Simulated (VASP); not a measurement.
Write the native input for VASP 6.6.1 that does the following.

```
Task                   : single point
Functional             : r2SCAN
Potentials or basis    : VASP PAW PBE potentials, release 64 (Y_sv, N)
Cutoff                 : 660 eV
k mesh                 : 10 × 10 × 10
Occupations            : gaussian, width 0.02 eV
Spin                   : no spin polarisation
Dipole correction      : no
Further INCAR settings : ALGO = Normal; EDIFF = 1e-06; NBANDS = 15
```

The system is YN (scan).

```
Y N
1.0
     0.00000    2.47239    2.43553
     2.47239    0.00000    2.43553
     2.47239    2.47239    0.00000
Y N
1 1
Direct
  0.00000 0.00000 0.00000
  0.50000 0.50000 0.50000
```

This cell differs from its parent crystal: strained cell.

One way to write it, as run:

POSCAR

```
YN
1.0
    0.0000000000      2.4723888561      2.4355319754
    2.4723888561      0.0000000000      2.4355319754
    2.4723888561      2.4723888561      0.0000000000
Y N
1 1
Direct
    0.0000000000      0.0000000000      0.0000000000
    0.5000000000      0.5000000000      0.5000000000
```

INCAR.step1

```
PREC = Accurate ; ENCUT = 660
ISMEAR = 0 ; SIGMA = 0.02
LREAL = F ; LASPH = T
NELM = 120 ; NBANDS = 15
GGA = PE ; ALGO = Normal
EDIFF = 1E-5 ; LWAVE = T
LCHARG = F ; GGA_COMPAT = F
```

INCAR.step2

```
PREC = Accurate ; ENCUT = 660
EDIFF = 1E-6 ; ISMEAR = 0
SIGMA = 0.02 ; LREAL = F
LASPH = T ; NELM = 120
ALGO = Normal ; ISIF = 2
LWAVE = F ; LCHARG = F
METAGGA = R2SCAN ; LMIXTAU = T
NBANDS = 15 ; ISTART = 1
GGA_COMPAT = F
```

KPOINTS

```
Automatic mesh
0
Gamma
  10 10 10
```

Potentials or basis: VASP PAW PBE potentials, release 64 (Y_sv, N).

Run with:

```sh
$ cat potpaw_PBE.64/Y_sv/POTCAR potpaw_PBE.64/N/POTCAR > POTCAR
$ cp INCAR.step1 INCAR
$ mpirun -np 1 vasp_std > vasp.out
$ cp INCAR.step2 INCAR
$ mpirun -np 1 vasp_std > vasp.out
```

It gave:

```json
{
 "Pressure": "-2.2 GPa",
 "Band gap on the k mesh": "0.55 eV, indirect (least direct gap 1.00 eV)"
}
```

Caveat: the cell differs from its parent crystal (strained cell); the PAW data sets were made with another functional, which shifts forces and pressure a little.

It took 4.3 min on 1 thread of Intel Xeon 6975P-C (shared host), peak memory 0.24 GiB.
